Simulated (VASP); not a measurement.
Wanted: the native input for a VASP 6.6.1 run.

```
Task                   : single point
Functional             : PBE
Potentials or basis    : VASP PAW PBE potentials, release 64 (Cs_sv, Br)
Cutoff                 : 500 eV
k mesh                 : 4 × 4 × 4
Occupations            : methfessel-paxton, width 0.01 eV
Spin                   : no spin polarisation
Dipole correction      : no
Further INCAR settings : ALGO = Normal; EDIFF = 1e-06; NBANDS = 15
```

The structure of CsBr lies in POSCAR:

```
CsBr
1.0
    0.0000000000      3.6395080000      3.6395080000
    3.6395080000      0.0000000000      3.6395080000
    3.6395080000      3.6395080000      0.0000000000
Cs Br
1 1
Direct
    0.0000000000      0.0000000000      0.0000000000
    0.5000000000      0.5000000000      0.5000000000
```

One way to write it, as run:

INCAR

```
SYSTEM = CsBr
PREC = Accurate
ENCUT = 500
EDIFF = 1E-6
ISMEAR = 1
SIGMA = 0.01
LREAL = .FALSE.
LASPH = .TRUE.
NELM = 120
ALGO = Normal
ISIF = 2
LWAVE = .FALSE.
LCHARG = .FALSE.
GGA = PE
NBANDS = 15
GGA_COMPAT = .FALSE.
```

KPOINTS

```
Automatic mesh
0
G
  4 4 4
  0 0 0
```

Potentials or basis: VASP PAW PBE potentials, release 64 (Cs_sv, Br).

Command:

```sh
$ cat potpaw_PBE.64/Cs_sv/POTCAR potpaw_PBE.64/Br/POTCAR > POTCAR
$ mpirun -np 1 vasp_std > vasp.out
```

It gave:

| Item | Value |
| --- | --- |
| Pressure | 0.6 GPa |
| Band gap on the k mesh | 4.37 eV, direct |

Caveat: spin-orbit coupling is left out, which moves the levels of the heavy elements.

Wall time 33 s on 1 thread of Intel Xeon 8259CL, with other jobs on the host, peak memory 0.23 GiB.
